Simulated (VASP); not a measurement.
Crystal: SiHC.

```
CELL_PARAMETERS angstrom
2.85219 0.00000 0.00000
-1.42609 2.47007 0.00000
0.00000 0.00000 9.33838
ATOMIC_POSITIONS crystal
Si 0.00000 0.00000 0.00082
Si 0.00000 0.00000 0.50082
H 0.66667 0.33333 0.74447
H 0.33333 0.66667 0.24447
C 0.66667 0.33333 0.09935
C 0.33333 0.66667 0.59935
```

The cell was built from a structure type or drawn by symmetry, and may not be a known phase.

```yaml
Program: VASP 6.6.1
Task: relaxation of cell and atoms
Functional: PBE
Potentials_or_basis: VASP PAW PBE potentials, release 64 (Si, H, C)
Cutoff: 600 eV
k_mesh: 6 × 6 × 2
Occupations: gaussian, width 0.1 eV
Spin: no spin polarisation
```

At the start: pressure -1.7 GPa; volume 10.96 Å³/atom.

Q: Where does the relaxation end?

A: Over 27 steps the energy falls by 1124.1 meV/atom and the volume is 9.80 Å³/atom (-10.6 %); space group P6_3mc (No. 186, to 0.1 Å) before and after.

The path:
```csv
step,energy change (eV),largest force (eV/Å),pressure (GPa),volume (Å³)
1,0.0000,1.8469,-1.71,65.79
2,-1.5264,1.8971,3.01,64.49
3,-3.3006,1.2091,-0.48,58.20
4,-3.7717,1.2838,3.76,57.48
5,-5.0090,1.9542,2.95,55.26
6,-4.7082,3.2219,0.15,54.26
7,-5.0344,2.2124,2.11,55.07
8,-5.1572,2.4312,0.94,54.96
9,-5.2564,3.3290,-0.37,54.65
10,-5.2923,2.9303,-0.42,54.77
11,-5.5274,2.9054,0.06,54.70
12,-5.8677,2.9598,3.92,54.43
13,-6.1189,2.2645,4.06,54.70
14,-6.5624,0.8514,3.94,55.49
15,-6.5365,1.8716,0.10,57.03
16,-6.6527,1.1774,2.41,56.34
17,-6.7249,0.4277,1.49,57.00
18,-6.7271,0.2497,1.37,57.14
19,-6.7326,0.1906,0.92,57.35
20,-6.7388,0.0813,-0.35,57.96
21,-6.7388,0.0804,-0.27,57.92
22,-6.7404,0.0623,0.07,57.91
23,-6.7416,0.0786,0.66,57.89
24,-6.7428,0.0801,0.39,58.10
25,-6.7430,0.1263,0.25,58.21
26,-6.7439,0.0945,0.11,58.39
27,-6.7447,0.0244,-0.19,58.80
```

Final structure:
```cif
data_structure
_symmetry_space_group_name_H-M 'P 1'
_symmetry_Int_Tables_number 1
_cell_length_a 3.1844
_cell_length_b 3.1844
_cell_length_c 6.6954
_cell_angle_alpha 90.000
_cell_angle_beta 90.000
_cell_angle_gamma 120.000
_cell_volume 58.80
loop_
_atom_site_label
_atom_site_type_symbol
_atom_site_fract_x
_atom_site_fract_y
_atom_site_fract_z
_atom_site_occupancy
Si1 Si 0.00000 0.00000 0.04880 1
Si2 Si 0.00000 0.00000 0.54880 1
H1 H 0.66667 0.33333 0.81349 1
H2 H 0.33333 0.66667 0.31349 1
C1 C 0.66667 0.33333 0.98235 1
C2 C 0.33333 0.66667 0.48235 1
```

Caveat: the k points lie up to 0.47 Å⁻¹ apart in the final cell, too coarse for converged energies and pressures of a metal; a cell axis changed by over 15 % at a fixed basis, so the end point is rough.

The PBE cell relaxation behind this (6 atoms in its input) took 9.7 min of wall time on one MPI rank of AMD EPYC 7R13. Launch command: `mpirun -np 1 vasp_std > vasp.out`. The host was shared with other jobs.
